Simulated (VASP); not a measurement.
# Hf (P6_3/mmc) in VASP: single point with PBEsol+D4

Aim: the single point of Hf with PBEsol+D4.

Program: VASP 6.6.1. These are calculated values, not measurements. Logs are shortened: lines on timing, memory, paths and dates and some standing lists are left out, and cuts for length are marked.

## 1. The cell of the first run

It takes space group P6_3/mmc (No. 194, hexagonal). The conventional cell has a = 3.152 Å, b = 3.152 Å, c = 4.983 Å, α = 90.00°, β = 90.00°, γ = 120.00°. Hf (site symmetry -6m2) has 12 Hf at 3.09 to 3.15 Å within 4.1 Å.

## 2. Single point, PBEsol+D4

Input file INCAR:

```
SYSTEM = Hf
PREC = Accurate
ENCUT = 500
EDIFF = 1E-6
ISMEAR = 0
SIGMA = 0.1
LREAL = .False.
LASPH = .True.
NELM = 120
ALGO = Normal
ISIF = 2
LWAVE = .False.
LCHARG = .False.
GGA = PS
IVDW = 13
NBANDS = 17
GGA_COMPAT = .False.
```

Input file KPOINTS:

```
regular mesh
0
Gamma
  15 15 8
  0 0 0
```

Input file POSCAR:

```
Hf
1.0
    3.1519692845      0.0000000000      0.0000000000
   -1.5759846423      2.7296854723      0.0000000000
    0.0000000000      0.0000000000      4.9826085310
Hf
2
Direct
    0.3333333333      0.6666666667      0.2500000000
    0.6666666667      0.3333333333      0.7500000000
```

Potentials or basis: VASP PAW PBE potentials, release 64 (Hf_pv).

The run is started by

```sh
cat potpaw_PBE.64/Hf_pv/POTCAR > POTCAR
mpirun -np 1 vasp_std > vasp.out
```

OUTCAR:

```text
SYSTEM = Hf
   PREC = Accurate
   ENCUT = 500
   EDIFF = 1E-6
   ISMEAR = 0
   LREAL = .False.
   LASPH = .True.
   NELM = 120
   ISIF = 2
   GGA = PS
   IVDW = 13

 ion  position               nearest neighbor table
   1  0.333  0.667  0.250-   2 3.09   2 3.09   2 3.09   2 3.09   2 3.09   2 3.09
   2  0.667  0.333  0.750-   1 3.09   1 3.09   1 3.09   1 3.09   1 3.09   1 3.09

  LATTYP: Found a hexagonal cell.
 ALAT       =     3.1519692845
 C/A-ratio  =     1.5807922227

  Lattice vectors:

 A1 = (   3.1519692845,   0.0000000000,   0.0000000000)
 A2 = (  -1.5759846423,   2.7296854723,   0.0000000000)
 A3 = (   0.0000000000,   0.0000000000,   4.9826085310)

Analysis of symmetry for initial positions (statically):
=====================================================================
 Subroutine PRICEL returns:
 Original cell was already a primitive cell.

 Routine SETGRP: Setting up the symmetry group for a
 hexagonal supercell.

 Subroutine GETGRP returns: Found 24 space group operations
 (whereof 12 operations were pure point group operations)
 out of a pool of 24 trial point group operations.

The static configuration has the point symmetry D_3d.
 The point group associated with its full space group is D_6h.

Analysis of symmetry for dynamics (positions and initial velocities):
=====================================================================
 Subroutine PRICEL returns:
 Original cell was already a primitive cell.

 Routine SETGRP: Setting up the symmetry group for a
 hexagonal supercell.

 Subroutine GETGRP returns: Found 24 space group operations
 (whereof 12 operations were pure point group operations)
 out of a pool of 24 trial point group operations.

The dynamic configuration has the point symmetry D_3d.
 The point group associated with its full space group is D_6h.

 Subroutine INISYM returns: Found 24 space group operations
 (whereof 12 operations are pure point group operations),
 and found     1 'primitive' translations

----------------------------------------------------------------------------------------

                                     Primitive cell

  volume of cell :      42.8698

  direct lattice vectors                    reciprocal lattice vectors
     3.151969284  0.000000000  0.000000000     0.317261975  0.183171287  0.000000000
    -1.575984642  2.729685472  0.000000000     0.000000000  0.366342573  0.000000000
     0.000000000  0.000000000  4.982608531     0.000000000  0.000000000  0.200698087

  length of vectors
     3.151969284  3.151969285  4.982608531     0.366342573  0.366342573  0.200698087

  position of ions in fractional coordinates (direct lattice)
     0.333333333  0.666666667  0.250000000
     0.666666667  0.333333333  0.750000000

  ion indices of the primitive-cell ions
   primitive index   ion index
                 1           1
                 2           2

----------------------------------------------------------------------------------------

 KPOINTS: regular mesh

Automatic generation of k-mesh.
 Grid dimensions read from file:
 generate k-points for:   15   15    8

 Generating k-lattice:

  Cartesian coordinates                     Fractional coordinates (reciprocal lattice)
     0.021150798  0.012211419  0.000000000     0.066666667  0.000000000  0.000000000
     0.000000000  0.024422838  0.000000000     0.000000000  0.066666667  0.000000000
     0.000000000  0.000000000  0.025087261     0.000000000  0.000000000  0.125000000

  Length of vectors
     0.024422838  0.024422838  0.025087261

  Shift w.r.t. Gamma in fractional coordinates (k-lattice)
     0.000000000  0.000000000  0.000000000

 Subroutine IBZKPT returns following result:
 ===========================================

 Found    135 irreducible k-points:

 Following reciprocal coordinates:
            Coordinates               Weight
  0.000000  0.000000  0.000000      1.000000
  0.066667  0.000000  0.000000      6.000000
  0.133333  0.000000  0.000000      6.000000
  0.200000  0.000000  0.000000      6.000000
  0.266667  0.000000  0.000000      6.000000
  0.333333  0.000000  0.000000      6.000000
[... 16 lines left out ...]
  0.333333  0.200000  0.000000     12.000000
  0.400000  0.200000  0.000000      6.000000
 [... further k-points ...]
   k-points           NKPTS =    135   k-points in BZ     NKDIM =    135   number of bands    NBANDS=     17
   number of dos      NEDOS =    301   number of ions     NIONS =      2
   total plane-waves  NPLWV =  20736
   dimension x,y,z NGX =    24 NGY =   24 NGZ =   36
   dimension x,y,z NGXF=    48 NGYF=   48 NGZF=   72
   ions per type =               2
   NGX,Y,Z   is equivalent  to a cutoff of  12.66, 12.66, 12.01 a.u.
   NGXF,Y,Z  is equivalent  to a cutoff of  25.32, 25.32, 24.02 a.u.
 SYSTEM =  Hf
   PREC   = accura    normal or accurate (medium, high low for compatibility)
   ISTART =      0    job   : 0-new  1-cont  2-samecut
   ICHARG =      2    charge: 1-file 2-atom 10-const
   ISPIN  =      1    spin polarized calculation?
   LNONCOLLINEAR =      F non collinear calculations
   LSORBIT =      F    spin-orbit coupling
   LASPH  =      T    aspherical Exc in radial PAW
   ENCUT  =  500.0 eV  36.75 Ry    6.06 a.u.   5.75  5.75  9.08*2*pi/ulx,y,z
   NELM   =    120;   NELMIN=  2; NELMDL= -5     # of ELM steps
   EDIFF  = 0.1E-05   stopping-criterion for ELM
   LREAL  =      F    real-space projection
   EDIFFG = 0.1E-04   stopping-criterion for IOM
   NSW    =      0    number of steps for IOM
   IBRION =     -1    ionic relax: 0-MD 1-quasi-New 2-CG
   NFREE  =      0    steps in history (QN), initial steepest desc. (CG)
   ISIF   =      2    stress and relaxation
   ISYM   =      2    0-nonsym 1-usesym 2-fastsym
   POTIM  = 0.5000    time-step for ionic-motion
   TEBEG  =    0.0;   TEEND  =   0.0 temperature during run
   PSTRESS=    0.0 pullay stress
   NELECT =      20.0000    total number of electrons
   NUPDOWN=      -1.0000    fix difference up-down
   EMIN   =  10.00;   EMAX   =-10.00  energy-range for DOS
   EFERMI =   0.00;   METHOD = LEGACY
   ISMEAR =     0;   SIGMA  =   0.10  broadening in eV -4-tet -1-fermi 0-gaus
   EFERMI_NEDOS =   21; number of points for ismear=-14 and -15
   IALGO  =     38    algorithm
   IMIX   =      4    mixing-type and parameters
     AMIX     =   0.40;   BMIX     =  1.00
     AMIX_MAG =   1.60;   BMIX_MAG =  1.00
  volume/ion in A,a.u.               =      21.43       144.65
  Fermi-wavevector in a.u.,A,eV,Ry     =   1.269700  2.399385 21.934463  1.612138
  Thomas-Fermi vector in A             =   2.402727
   LORBIT       =      0    0 simple, 1 ext, 2 COOP (PROOUT), +10 PAW based schemes
   GGA     = PS    functional components
   LHFCALC =     F    Hartree Fock is set to
   AEXX    =    0.0000 exact exchange contribution
   IVDW    =    13    specifies the selected vdW correction
   LEPSILON=     F    determine dielectric tensor
   LRPA    =     F    only Hartree local field effects (RPA)
 non-spin polarized calculation
 Gauss-broadening in eV      SIGMA  =   0.10
  energy-cutoff  :      500.00
  volume of cell :       42.87
 maximum number of plane-waves:      1100
 NGX is ok and might be reduce to    24

 number of electron      19.9999995 magnetization

 Free energy of the ion-electron system (eV)
  ---------------------------------------------------
  ext. energy  EPLUGINS =         0.00000000
  ---------------------------------------------------
  free energy    TOTEN  =       -21.00976099 eV

  energy without entropy =      -21.00234125  energy(sigma->0) =      -21.00605112

 E-fermi :   5.0637     XC(G=0): -11.5884

 val. band max:        5.0570481267   @ k =   0.0667   0.0667   0.1250
 cond. band min:       5.0717863111   @ k =   0.0667   0.0000   0.5000
 fundamental gap:      0.0147381844
 Fermi energy:         5.0636926507

 k-point     1 :       0.0000    0.0000    0.0000
  band No.  band energies     occupation
      1     -25.9516      2.00000
      2     -25.0871      2.00000
      3     -25.0871      2.00000
      4     -24.9428      2.00000
      5     -24.9391      2.00000
      6     -24.9391      2.00000
[... 9 lines left out ...]
     16       7.7573      0.00000
     17      10.6141      0.00000

 k-point     2 :       0.0667    0.0000    0.0000
  band No.  band energies     occupation
      1     -25.9382      2.00000
      2     -25.1159      2.00000
      3     -25.0968      2.00000
      4     -24.9697      2.00000
      5     -24.9489      2.00000
      6     -24.9429      2.00000
[... 9 lines left out ...]
     16       7.6188      0.00000
     17      10.7297      0.00000

 k-point     3 :       0.1333    0.0000    0.0000
  band No.  band energies     occupation
      1     -25.8992      2.00000
      2     -25.1974      2.00000
      3     -25.1236      2.00000
      4     -25.0545      2.00000
      5     -24.9675      2.00000
      6     -24.9540      2.00000
[... 9 lines left out ...]
     16       7.6056      0.00000
     17      10.9973      0.00000

 k-point     4 :       0.2000    0.0000    0.0000
  band No.  band energies     occupation
      1     -25.8379      2.00000
      2     -25.3175      2.00000
      3     -25.1751      2.00000
      4     -25.1616      2.00000
      5     -24.9984      2.00000
      6     -24.9715      2.00000
[... 9 lines left out ...]
     16       8.2086      0.00000
     17      11.2893      0.00000
[... 343 lines left out ...]
      1     -25.6027      2.00000
      2     -25.5688      2.00000
      3     -25.5218      2.00000
      4     -25.3115      2.00000
      5     -25.1659      2.00000
      6     -25.1502      2.00000
[... 9 lines left out ...]
     16      11.3026      0.00000
     17      11.6731      0.00000

 k-point    23 :       0.3333    0.2000    0.0000
  band No.  band energies     occupation
      1     -25.6621      2.00000
      2     -25.5227      2.00000
      3     -25.4937      2.00000
      4     -25.3765      2.00000
      5     -25.2240      2.00000
      6     -25.1811      2.00000
[... 9 lines left out ...]
     16      11.2850      0.00000
     17      12.2616      0.00000

 k-point    24 :       0.4000    0.2000    0.0000
  band No.  band energies     occupation
      1     -25.6827      2.00000
      2     -25.5150      2.00000
      3     -25.4572      2.00000
      4     -25.4079      2.00000
      5     -25.2545      2.00000
      6     -25.1916      2.00000
[... 9 lines left out ...]
     16      11.2778      0.00000
     17      11.7829      0.00000

 [... further k-points ...]

------------------------ aborting loop because EDIFF is reached ----------------------------------------

  DFT-D4 for vdW energy calculation

  Edisp (eV):   -0.25503

  FORCE on cell =-STRESS in cart. coord.  units (eV):
  Direction    XX          YY          ZZ          XY          YZ          ZX
  --------------------------------------------------------------------------------------
  -------------------------------------------------------------------------------------
  Total      -0.09262    -0.09262    -0.11762     0.00000     0.00000    -0.00000
  in kB      -3.46154    -3.46154    -4.39581     0.00000     0.00000    -0.00000
  external pressure =       -3.77 kB  Pullay stress =        0.00 kB

 VOLUME and BASIS-vectors are now :
 -----------------------------------------------------------------------------
  energy-cutoff  :      500.00
  volume of cell :       42.87
      direct lattice vectors                 reciprocal lattice vectors
     3.151969284  0.000000000  0.000000000     0.317261975  0.183171287  0.000000000
    -1.575984642  2.729685472  0.000000000     0.000000000  0.366342573  0.000000000
     0.000000000  0.000000000  4.982608531     0.000000000  0.000000000  0.200698087

 POSITION                                       TOTAL-FORCE (eV/Angst)
 -----------------------------------------------------------------------------------
     -0.00000      1.81979      1.24565        -0.000000      0.000000      0.000000
      1.57598      0.90990      3.73696         0.000000      0.000000      0.000000
 -----------------------------------------------------------------------------------
    total drift:                               -0.000000      0.000000     -0.000000

  FREE ENERGIE OF THE ION-ELECTRON SYSTEM (eV)
  ---------------------------------------------------
  free  energy   TOTEN  =       -21.2647875005 eV

  energy  without entropy=      -21.2573677548  energy(sigma->0) =      -21.26107763
```

It took 54 s on 1 thread of Intel Xeon (Emerald Rapids), shared host; peak memory 0.21 GiB.

What came out:

```
Free energy                : -21.2648 eV
Pressure                   : -0.4 GPa
Band gap on the k mesh     : zero (bands 10 and 11 overlap by 1.61 eV)
Dispersion energy per atom : -0.128 eV
```

Caveat: the PAW data sets were made with another functional, which shifts forces and pressure a little; spin-orbit coupling is left out, which moves the levels of the heavy elements.
